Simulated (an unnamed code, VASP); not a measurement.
SiMo3: VASP beside the unnamed code

```
CELL_PARAMETERS angstrom
4.88411 0.00000 0.00000
0.00000 4.88411 0.00000
0.00000 0.00000 4.88411
ATOMIC_POSITIONS crystal
Si 0.00000 0.00000 0.00000
Si 0.50000 0.50000 0.50000
Mo 0.25000 0.00000 0.50000
Mo 0.50000 0.75000 0.00000
Mo 0.75000 0.00000 0.50000
Mo 0.50000 0.25000 0.00000
Mo 0.00000 0.50000 0.75000
Mo 0.00000 0.50000 0.25000
```

Alike in both runs: functional r2SCAN; k mesh 7 × 7 × 7; occupations fermi-dirac, width 0.1 eV; no spin polarisation.

The unnamed code relaxed the structure, and its values are those at the end. VASP's run is a single point on that final structure, the one shown.

|  | VASP | unnamed code |
| --- | --- | --- |
| version | VASP 6.6.1 | unnamed code |
| potentials or method | VASP PAW PBE potentials, release 64 (Si, Mo_sv) | PAW plane waves |
| plane-wave cutoff (eV) | 520 | 500 |
| valence electrons in the cell | 92 | 92 |

```csv
,VASP,unnamed code,unnamed code less VASP
pressure (GPa),0.9,0.0,-0.92
```

VASP's potentials were made for PBE, not for r2SCAN. The unnamed code's warnings: stress scf threshold loose.

Time and hardware:

- unnamed code: 22 s of wall time on 2 threads of an Arm Neoverse V2, started by `dft run input.yaml --threads 2 --pin off --max-ram 5632MiB --backend cpu --events-out ev --progress --plain --runs-dir out`.

Each run was timed once on a shared host, so it is rough. The unnamed code's time covers its whole relaxation. The unnamed code was a development build. These times show the scale of the cost.
